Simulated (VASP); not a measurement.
Here is a VASP 6.6.1 calculation.

Contents of INCAR:

```
PREC     = Accurate       # precision mode
ENCUT    = 600            # plane-wave cutoff, eV
EDIFF    = 1E-6           # SCF threshold, eV
ISMEAR   = 0              # smearing method
SIGMA    = 0.01           # smearing width, eV
LREAL    = F              # projectors in reciprocal space
LASPH    = T              # aspherical terms in the spheres
NELM     = 120            # most SCF steps
ALGO     = Normal         # electronic algorithm
ISIF     = 2              # what is computed and relaxed
LWAVE    = F              # write WAVECAR
LCHARG   = T              # write CHGCAR
GGA      = PE             # functional
LELF     = T              # ELF
LVHAR    = T            
NBANDS   = 25             # bands
GGA_COMPAT= F
```

File KPOINTS:

```
regular mesh
0
Gamma
  3 3 4
```

The input POSCAR:

```
MgF2
1.0
    4.6250000000      0.0000000000      0.0000000000
    0.0000000000      4.6250000000      0.0000000000
    0.0000000000      0.0000000000      3.0520000000
Mg F
2 4
Direct
    0.0000000000      0.0000000000      0.0000000000
    0.5000000000      0.5000000000      0.5000000000
    0.3030000000      0.3030000000      0.0000000000
    0.1970000000      0.8030000000      0.5000000000
    0.6970000000      0.6970000000      0.0000000000
    0.8030000000      0.1970000000      0.5000000000
```

Potentials or basis: VASP PAW PBE potentials, release 64 (Mg, F).

Launch:

```bash
$ cat potpaw_PBE.64/Mg/POTCAR potpaw_PBE.64/F/POTCAR > POTCAR
$ mpirun -np 1 vasp_std > vasp.out
```

What does it give for the band gap on the k mesh?

7.10 eV.

Predict the largest force.

0.022 eV/Å.

Predict the pressure.

3.5 GPa.

Stress tensor (GPa, compression positive):
```
3.41 0.00 0.00
0.00 3.41 0.00
0.00 0.00 3.63
```

Caveat: the k points lie up to 0.51 Å⁻¹ apart. PBE gaps usually lie below the measured ones, often by a third to a half.

The PBE single point behind this (6 atoms in its input) took 27 s of wall time on one MPI rank of Intel Xeon 8259CL. The host was shared with other jobs, which can slow a run.
